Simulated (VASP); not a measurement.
Input of a VASP 6.6.1 run:

INCAR

```
  PREC = Accurate
  ENCUT = 520
  EDIFF = 1E-6
  ISMEAR = 0
  SIGMA = 0.03
  LREAL = Auto
  LASPH = T
  NELM = 120
  ALGO = Normal
  ISIF = 2
  LWAVE = F
  LCHARG = F
  LDIPOL = T
  IDIPOL = 3
  DIPOL = 0.5 0.5 0.238
  GGA = PE
  IVDW = 12
  NBANDS = 244
  GGA_COMPAT = F
  NELMDL = -8
```

Contents of KPOINTS:

```
Automatic mesh
0
Gamma
  1 1 1
```

File POSCAR:

```
Mo16H3S32N
1.0
   12.6400000000      0.0000000000      0.0000000000
   -6.3200000000     10.9465611038      0.0000000000
    0.0000000000      0.0000000000     18.6300000000
Mo S N H
16 32 1 3
Direct
   -0.0102458400     -0.0036670100      0.2187013800
   -0.0102125800      0.2464043900      0.2186329200
   -0.0102159400      0.4963908300      0.2188783200
   -0.0102336000      0.7463851300      0.2189481600
    0.2397741600     -0.0035781700      0.2189082800
    0.2396653500      0.2463385200      0.2183988300
    0.2397844200      0.4963855100      0.2188609500
    0.2398075900      0.7464193600      0.2189584200
    0.4898134800     -0.0035946800      0.2189305700
    0.4899271400      0.2465943900      0.2190924500
    0.4898726600      0.4963235500      0.2191266400
    0.4897926900      0.7463933000      0.2189513200
    0.7397679000     -0.0036595700      0.2187157000
    0.7398205700      0.2463838900      0.2184699200
    0.7395975000      0.4962628100      0.2191695000
    0.7397278500      0.7462607100      0.2186812100
    0.1564480100      0.0799634800      0.3026301800
    0.1564144500      0.0794412800      0.1347335100
    0.1564355800      0.3295370600      0.3025915800
    0.1564713600      0.3299802000      0.1346895500
    0.1564317400      0.5796491200      0.3028170500
    0.1565107100      0.5798453700      0.1349983000
    0.1564513600      0.8297834800      0.3028599800
    0.1564625300      0.8297020200      0.1350383200
    0.4064858000      0.0798114100      0.3029280400
    0.4065661400      0.0799303700      0.1350973100
    0.4056331700      0.3293400300      0.3025999600
    0.4068042700      0.3299230600      0.1349095500
    0.4063965000      0.5796722700      0.3029252000
    0.4066118200      0.5796771100      0.1350860300
    0.4065118400      0.8297656400      0.3028655800
    0.4064374600      0.8297141700      0.1350467100
    0.6566836500      0.0799302300      0.3026475300
    0.6562244700      0.0794740700      0.1347892100
    0.6568108200      0.3293896500      0.3027450800
    0.6563221800      0.3299202700      0.1349198200
    0.6565787700      0.5799944200      0.3029562100
    0.6563069200      0.5794084500      0.1350227700
    0.6566000200      0.8297285600      0.3027309900
    0.6562634900      0.8295702900      0.1348721200
    0.9064878000      0.0797691300      0.3025609700
    0.9064103300      0.0796445000      0.1347691000
    0.9063130200      0.3295397600      0.3026135200
    0.9066397900      0.3299569400      0.1347300500
    0.9064594000      0.5796824400      0.3029454700
    0.9062104800      0.5796495000      0.1351094200
    0.9063143000      0.8297425500      0.3027348700
    0.9064775600      0.8295628300      0.1348582400
    0.5586127300      0.3920848500      0.4507400300
    0.5081728100      0.4286326900      0.4699985300
    0.5063420500      0.2995993700      0.4567173300
    0.6320245100      0.4204272800      0.4841026400
```

Potentials or basis: VASP PAW PBE potentials, release 64 (Mo_sv, S, N, H).

Command:

```console
$ cat potpaw_PBE.64/Mo_sv/POTCAR potpaw_PBE.64/S/POTCAR potpaw_PBE.64/N/POTCAR potpaw_PBE.64/H/POTCAR > POTCAR
$ mpirun -np 1 vasp_gam > vasp.out
```

(1) Predict the dispersion energy per atom.

(2) Predict the largest force.

(3) Predict the band gap on the k mesh.

Results:

(1) -0.298 eV.

(2) 0.072 eV/Å.

(3) 2.20 eV.

Caveat: the k points lie up to 0.57 Å⁻¹ apart.

Run time: the PBE+D3(BJ) single point behind this (52 atoms in its input) took 68 min of wall time on one MPI rank of AMD EPYC 7R13. The host was shared with other jobs, which can slow a run.
